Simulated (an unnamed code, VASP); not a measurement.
# Pb2Cl3: VASP beside the unnamed code

```xyz
10
Lattice="4.2698 2.4652 4.5223 -4.2698 2.4652 4.5223 0.0000 -4.9303 4.5223" Properties=species:S:1:pos:R:3 pbc="T T T"
Pb    0.0000    0.0000   11.8597
Pb    0.0000    0.0000    8.4905
Pb    0.0000    0.0000    1.7071
Pb    0.0000    0.0000    5.0763
Cl   -1.5117   -2.4652    5.6528
Cl    2.8907   -0.0766    5.6528
Cl   -1.3791    2.5417    5.6528
Cl    1.5117    2.4652    7.9140
Cl   -2.8907    0.0766    7.9140
Cl    1.3791   -2.5417    7.9140
```

Alike in both runs: functional PBE; k mesh 3 × 3 × 3; occupations gaussian, width 0.1 eV; no spin polarisation.

The unnamed code relaxed the structure, and its values are those at the end. VASP's run is a single point on that final structure, the one shown.

|  | VASP | unnamed code |
| --- | --- | --- |
| version | VASP 6.6.1 | unnamed code |
| potentials or method | VASP PAW PBE potentials, release 64 (Pb_d, Cl) | scalar-relativistic, plane waves, PAW |
| plane-wave cutoff (eV) | 520 | 420 |
| valence electrons in the cell | 98 | 98 |

|  | VASP | unnamed code | unnamed code less VASP |
| --- | --- | --- | --- |
| gap on the k mesh at the Fermi level (eV) | 0.49 | 0.49 | +0.001 |
| least direct gap on the mesh (eV) | 0.65 | 0.65 | +0.001 |
| pressure (GPa) | 0.0 | 0.1 | +0.08 |

Spin-orbit coupling is off throughout.

How long it took:

- unnamed code: 174 s of wall time on 1 thread of an Arm Neoverse V1, started by `dft run input.yaml --threads 1 --pin off --max-ram 2560MiB --backend cpu --events-out ev --progress --plain --runs-dir out`.

Each time is that of a single run on a host shared with other jobs, which can slow it. The unnamed code's time covers its whole relaxation, of 19 steps. The unnamed code was a development build. These times show the scale of the cost.
